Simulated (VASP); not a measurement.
# GaP (e600) (Imm2) in VASP: notebook

The runs below take GaP (e600) through relaxation of the atoms, with PBEsol.

Everything below comes from runs of VASP 6.6.1. Logs are shortened: lines on timing, memory, paths and dates and some standing lists are left out, and cuts for length are marked.

## Step 1: The cell of the first run

Symmetry: Imm2, No. 44, orthorhombic system. Conventional cell: a = 3.807 Å, b = 3.855 Å, c = 5.452 Å, α = 90.00°, β = 90.00°, γ = 90.00°. Within 3.1 Å of Ga (site symmetry mm2) lie 4 P at 2.34 to 2.36 Å. Within 3.1 Å of P (site symmetry mm2) lie 4 Ga at 2.34 to 2.36 Å.

## Step 2: Relaxation of the atoms, PBEsol (strained cell)

The input, INCAR:

```
PREC     = Accurate       # precision mode
ENCUT    = 450            # plane-wave cutoff, eV
EDIFF    = 1E-7           # SCF threshold, eV
ISMEAR   = 0              # smearing method
SIGMA    = 0.02           # smearing width, eV
LREAL    = False          # projectors in reciprocal space
LASPH    = True           # aspherical terms in the spheres
NELM     = 120            # most SCF steps
ALGO     = Normal         # electronic algorithm
ISIF     = 2              # what is computed and relaxed
LWAVE    = False          # write WAVECAR
LCHARG   = False          # write CHGCAR
GGA      = PS             # functional
IBRION   = 2              # ionic algorithm
NSW      = 60             # ionic steps
EDIFFG   = -0.002         # ionic threshold
GGA_COMPAT= False        
NELMIN   = 4
```

The input, KPOINTS:

```
Automatic mesh
0
Gamma
  8 8 8
```

The input, POSCAR:

```
GaP
1.0
   -0.0169964821      2.7092392544      2.7262357366
    2.7092392544     -0.0169964821      2.7262357366
    2.6922427723      2.6922427723      0.0000000000
Ga P
1 1
Direct
    0.0000000000      0.0000000000      0.0000000000
    0.2500000000      0.2500000000      0.2500000000
```

Potentials or basis: VASP PAW PBE potentials, release 64 (Ga_d, P).

Started as:

```bash
$ cat potpaw_PBE.64/Ga_d/POTCAR potpaw_PBE.64/P/POTCAR > POTCAR
$ mpirun -np 1 vasp_std > vasp.out
```

OUTCAR:

```text
PREC = Accurate
   ENCUT = 450
   EDIFF = 1E-7
   ISMEAR = 0
   LREAL = False
   LASPH = True
   NELM = 120
   ISIF = 2
   GGA = PS
   IBRION = 2
   NSW = 60
   EDIFFG = -0.002
   NELMIN = 4

 ion  position               nearest neighbor table
   1  0.000  0.000  0.000-   2 2.34   2 2.34   2 2.36   2 2.36
   2  0.250  0.250  0.250-   1 2.34   1 2.34   1 2.36   1 2.36

  LATTYP: Found a body centered orthorhombic cell.
 ALAT       =     3.8074062418
 B/A-ratio  =     1.0126262626
 C/A-ratio  =     1.4320697942

  Lattice vectors:

 A1 = (   0.0169964821,  -2.7092392544,  -2.7262357366)
 A2 = (  -0.0169964821,   2.7092392544,  -2.7262357366)
 A3 = (   2.7092392544,  -0.0169964821,   2.7262357366)

Analysis of symmetry for initial positions (statically):
=====================================================================
 Subroutine PRICEL returns:
 Original cell was already a primitive cell.

 Routine SETGRP: Setting up the symmetry group for a
 body centered orthorhombic supercell.

 Subroutine GETGRP returns: Found  4 space group operations
 (whereof  4 operations were pure point group operations)
 out of a pool of  8 trial point group operations.

The static configuration has the point symmetry C_2v.

Analysis of symmetry for dynamics (positions and initial velocities):
=====================================================================
 Subroutine PRICEL returns:
 Original cell was already a primitive cell.

 Routine SETGRP: Setting up the symmetry group for a
 body centered orthorhombic supercell.

 Subroutine GETGRP returns: Found  4 space group operations
 (whereof  4 operations were pure point group operations)
 out of a pool of  8 trial point group operations.

The dynamic configuration has the point symmetry C_2v.

 Subroutine INISYM returns: Found  4 space group operations
 (whereof  4 operations are pure point group operations),
 and found     1 'primitive' translations

----------------------------------------------------------------------------------------

                                     Primitive cell

  volume of cell :      40.0194

  direct lattice vectors                    reciprocal lattice vectors
    -0.016996482  2.709239254  2.726235737    -0.183403069  0.183403069  0.183403069
     2.709239254 -0.016996482  2.726235737     0.183403069 -0.183403069  0.183403069
     2.692242772  2.692242772  0.000000000     0.185718764  0.185718764 -0.183403069

  length of vectors
     3.843517596  3.843517596  3.807406242     0.317663433  0.317663433  0.320342948

  position of ions in fractional coordinates (direct lattice)
     0.000000000  0.000000000  0.000000000
     0.250000000  0.250000000  0.250000000

  ion indices of the primitive-cell ions
   primitive index   ion index
                 1           1
                 2           2

----------------------------------------------------------------------------------------

 KPOINTS: Automatic mesh

Automatic generation of k-mesh.
 Grid dimensions read from file:
 generate k-points for:    8    8    8

 Generating k-lattice:

  Cartesian coordinates                     Fractional coordinates (reciprocal lattice)
    -0.022925384  0.022925384  0.022925384     0.125000000  0.000000000  0.000000000
     0.022925384 -0.022925384  0.022925384     0.000000000  0.125000000  0.000000000
     0.023214845  0.023214845 -0.022925384     0.000000000  0.000000000  0.125000000

  Length of vectors
     0.039707929  0.039707929  0.040042868

  Shift w.r.t. Gamma in fractional coordinates (k-lattice)
     0.000000000  0.000000000  0.000000000

 Subroutine IBZKPT returns following result:
 ===========================================

 Found     95 irreducible k-points:

 Following reciprocal coordinates:
            Coordinates               Weight
  0.000000  0.000000  0.000000      1.000000
  0.125000 -0.000000  0.000000      4.000000
  0.250000 -0.000000  0.000000      4.000000
  0.375000  0.000000  0.000000      4.000000
  0.500000 -0.000000  0.000000      2.000000
  0.125000  0.125000  0.000000      2.000000
[... 16 lines left out ...]
  0.125000  0.000000  0.125000      4.000000
  0.250000 -0.000000  0.125000      8.000000
 [... further k-points ...]
   k-points           NKPTS =     95   k-points in BZ     NKDIM =     95   number of bands    NBANDS=     13
   number of dos      NEDOS =    301   number of ions     NIONS =      2
   total plane-waves  NPLWV =  21952
   dimension x,y,z NGX =    28 NGY =   28 NGZ =   28
   dimension x,y,z NGXF=    56 NGYF=   56 NGZF=   56
   ions per type =               1   1
   NGX,Y,Z   is equivalent  to a cutoff of  12.11, 12.11, 12.23 a.u.
   NGXF,Y,Z  is equivalent  to a cutoff of  24.22, 24.22, 24.45 a.u.
 SYSTEM =  unknown system
   PREC   = accura    normal or accurate (medium, high low for compatibility)
   ISTART =      0    job   : 0-new  1-cont  2-samecut
   ICHARG =      2    charge: 1-file 2-atom 10-const
   ISPIN  =      1    spin polarized calculation?
   LNONCOLLINEAR =      F non collinear calculations
   LSORBIT =      F    spin-orbit coupling
   LASPH  =      T    aspherical Exc in radial PAW
   ENCUT  =  450.0 eV  33.07 Ry    5.75 a.u.   6.65  6.65  6.59*2*pi/ulx,y,z
   NELM   =    120;   NELMIN=  4; NELMDL= -5     # of ELM steps
   EDIFF  = 0.1E-06   stopping-criterion for ELM
   LREAL  =      F    real-space projection
   EDIFFG = -.2E-02   stopping-criterion for IOM
   NSW    =     60    number of steps for IOM
   IBRION =      2    ionic relax: 0-MD 1-quasi-New 2-CG
   NFREE  =      1    steps in history (QN), initial steepest desc. (CG)
   ISIF   =      2    stress and relaxation
   ISYM   =      2    0-nonsym 1-usesym 2-fastsym
   POTIM  = 0.5000    time-step for ionic-motion
   TEBEG  =    0.0;   TEEND  =   0.0 temperature during run
   PSTRESS=    0.0 pullay stress
   NELECT =      18.0000    total number of electrons
   NUPDOWN=      -1.0000    fix difference up-down
   EMIN   =  10.00;   EMAX   =-10.00  energy-range for DOS
   EFERMI =   0.00;   METHOD = LEGACY
   ISMEAR =     0;   SIGMA  =   0.02  broadening in eV -4-tet -1-fermi 0-gaus
   EFERMI_NEDOS =   21; number of points for ismear=-14 and -15
   IALGO  =     38    algorithm
   IMIX   =      4    mixing-type and parameters
     AMIX     =   0.40;   BMIX     =  1.00
     AMIX_MAG =   1.60;   BMIX_MAG =  1.00
  volume/ion in A,a.u.               =      20.01       135.03
  Fermi-wavevector in a.u.,A,eV,Ry     =   1.254321  2.370323 21.406330  1.573321
  Thomas-Fermi vector in A             =   2.388131
   LORBIT       =      0    0 simple, 1 ext, 2 COOP (PROOUT), +10 PAW based schemes
   GGA     = PS    functional components
   LHFCALC =     F    Hartree Fock is set to
   AEXX    =    0.0000 exact exchange contribution
   IVDW    =     0    specifies the selected vdW correction
   LEPSILON=     F    determine dielectric tensor
   LRPA    =     F    only Hartree local field effects (RPA)
 conjugate gradient relaxation of ions
 non-spin polarized calculation
 Gauss-broadening in eV      SIGMA  =   0.02
  energy-cutoff  :      450.00
  volume of cell :       40.02
 maximum number of plane-waves:       891
   NGX = 13   NGY = 13   NGZ = 13

--------------------------------------- Ionic step        1  -------------------------------------------

 number of electron      18.0000011 magnetization

 Free energy of the ion-electron system (eV)
  ---------------------------------------------------
  ext. energy  EPLUGINS =         0.00000000
  ---------------------------------------------------
  free energy    TOTEN  =        -9.91825855 eV

  energy without entropy =       -9.91825855  energy(sigma->0) =       -9.91825855

------------------------ aborting loop because EDIFF is reached ----------------------------------------

  FORCE on cell =-STRESS in cart. coord.  units (eV):
  Direction    XX          YY          ZZ          XY          YZ          ZX
  --------------------------------------------------------------------------------------
  -------------------------------------------------------------------------------------
  Total        0.1119778      0.1119778     -0.0086221      0.2902215      0.0000000      0.0000000
  in kB        4.4830289      4.4830289     -0.3451853     11.6190112      0.0000000      0.0000000
  external PRESSURE =       2.8736242 kB  Pullay stress =       0.0000000 kB
[... 57 lines left out ...]
  energy  without entropy=       -9.9187297799  energy(sigma->0) =       -9.91872978

--------------------------------------- Ionic step        3  -------------------------------------------

 number of electron      18.0000010 magnetization

 Free energy of the ion-electron system (eV)
  ---------------------------------------------------
  ext. energy  EPLUGINS =         0.00000000
  ---------------------------------------------------
  free energy    TOTEN  =        -9.91872999 eV

  energy without entropy =       -9.91872999  energy(sigma->0) =       -9.91872999

 E-fermi :   4.9141     XC(G=0): -10.0733

 val. band max:        4.7502420072   @ k =   0.0000   0.0000   0.0000
 cond. band min:       6.1646765668   @ k =   0.5000   0.0000   0.5000
 fundamental gap:      1.4144345596
 Fermi energy:         4.9141399247

 k-point     1 :       0.0000    0.0000    0.0000
  band No.  band energies     occupation
      1      -9.8766      2.00000
      2      -9.8749      2.00000
      3      -9.8744      2.00000
      4      -9.7714      2.00000
      5      -9.7707      2.00000
      6      -7.9247      2.00000
      7       4.6483      2.00000
      8       4.6611      2.00000
      9       4.7502      2.00000
     10       6.5240      0.00000
     11       8.4319      0.00000
     12       8.5268      0.00000
     13       8.5817      0.00000
[... 353 lines left out ...]
 k-point    24 :       0.2500   -0.0000    0.1250
  band No.  band energies     occupation
      1      -9.9232      2.00000
      2      -9.8574      2.00000
      3      -9.8549      2.00000
      4      -9.7790      2.00000
      5      -9.7644      2.00000
      6      -7.1925      2.00000
      7       1.3420      2.00000
      8       3.4963      2.00000
      9       3.5830      2.00000
     10       7.5911      0.00000
     11       8.6272      0.00000
     12      10.2256      0.00000
     13      10.3238      0.00000

 [... further k-points ...]

------------------------ aborting loop because EDIFF is reached ----------------------------------------

  FORCE on cell =-STRESS in cart. coord.  units (eV):
  Direction    XX          YY          ZZ          XY          YZ          ZX
  --------------------------------------------------------------------------------------
  -------------------------------------------------------------------------------------
  Total        0.1082675      0.1082675     -0.0126898      0.2149707      0.0000000      0.0000000
  in kB        4.3344877      4.3344877     -0.5080358      8.6063445      0.0000000      0.0000000
  external PRESSURE =       2.7203132 kB  Pullay stress =       0.0000000 kB
[... 17 lines left out ...]
  FREE ENERGIE OF THE ION-ELECTRON SYSTEM (eV)
  ---------------------------------------------------
  free  energy   TOTEN  =        -9.9187299877 eV

  energy  without entropy=       -9.9187299877  energy(sigma->0) =       -9.91872999

 reached required accuracy - stopping structural energy minimisation
```

Wall time 61 s (1 thread of Intel Xeon 6975P-C, shared host); peak memory 0.18 GiB.

What came out:

```
Free energy               : -9.9187 eV
Energy gained by relaxing : 0.2 meV/atom
Ionic steps               : 3
Pressure after relaxing   : 0.3 GPa
Band gap on the k mesh    : 1.41 eV, indirect (least direct gap 1.77 eV)
```

Stress tensor (GPa, compression positive):
```
 0.43  0.86  0.00
 0.86  0.43  0.00
 0.00  0.00 -0.05
```

The path:
```
step  energy change (eV)  largest force (eV/Å)  pressure (GPa)
   1              0.0000                0.0978            0.29
   2             -0.0005                0.0021            0.27
   3             -0.0005                0.0000            0.27
```

Final structure:
```
CELL_PARAMETERS angstrom
-0.01700 2.70924 2.72624
2.70924 -0.01700 2.72624
2.69224 2.69224 0.00000
ATOMIC_POSITIONS crystal
Ga 0.99912 0.99912 0.00088
P 0.25088 0.25088 0.24912
```

Caveat: the cell differs from its parent crystal (strained cell); the PAW data sets were made with another functional, which shifts forces and pressure a little. A k mesh can miss the band edges.

## Step 3: Relaxation of the atoms, PBEsol (strained cell)

The input, INCAR:

```
PREC = Accurate
ENCUT = 450
EDIFF = 1E-7
ISMEAR = 0
SIGMA = 0.02
LREAL = F
LASPH = T
NELM = 120
ALGO = Normal
ISIF = 2
LWAVE = F
LCHARG = F
GGA = PS
IBRION = 2
NSW = 60
EDIFFG = -0.002
GGA_COMPAT = F
NELMIN = 4
```

KPOINTS is that of step 2.

The input, POSCAR:

```
GaP
1.0
   -0.0144209229      2.7066636952      2.7310958741
    2.7066636952     -0.0144209229      2.7310958741
    2.6922427723      2.6922427723      0.0000000000
Ga P
1 1
Direct
   -0.0007741667     -0.0007741667      0.0007741667
    0.2507741667      0.2507741667      0.2492258333
```

Potentials or basis: VASP PAW PBE potentials, release 64 (Ga_d, P).

Started as:

```bash
$ cat potpaw_PBE.64/Ga_d/POTCAR potpaw_PBE.64/P/POTCAR > POTCAR
$ mpirun -np 1 vasp_std > vasp.out
```

Run time: 43 s. Hardware: 1 thread of Intel Xeon 6975P-C, shared host; peak memory 0.18 GiB.

The run converged. Its results:

```yaml
Free_energy: -9.9188 eV
Energy_gained_by_relaxing: 0.0 meV/atom
Ionic_steps: 2
Pressure_after_relaxing: 0.3 GPa
Band_gap_on_the_k_mesh: 1.41 eV, indirect (least direct gap 1.78 eV)
```

Stress tensor (GPa, compression positive):
```
 0.51  0.73  0.00
 0.73  0.51  0.00
 0.00  0.00 -0.18
```

Final structure:
```
Ga P
1.0
    -0.01442    2.70666    2.73110
     2.70666   -0.01442    2.73110
     2.69224    2.69224    0.00000
Ga P
1 1
Direct
  0.99925 0.99925 0.00075
  0.25075 0.25075 0.24925
```

Levels at points of the mesh, in eV from the valence-band top:
```
           k point  band 7  band 8  band 9  band 10  band 11  band 12
(0.00, 0.00, 0.00)   -0.10   -0.09    0.00     1.78     3.69     3.78
(0.50, 0.00, 0.00)   -6.84   -1.24   -1.12     1.61     4.57     4.67
(0.50, 0.50, 0.00)   -6.96   -2.84   -2.71     1.44     1.73    10.56
(0.00, 0.00, 0.50)   -6.81   -1.25   -1.21     1.50     4.54     4.58
(0.50, 0.00, 0.50)   -6.90   -2.84   -2.83     1.41     1.61    10.55
```

Caveat: the cell differs from its parent crystal (strained cell); the PAW data sets were made with another functional, which shifts forces and pressure a little. A k mesh can miss the band edges.
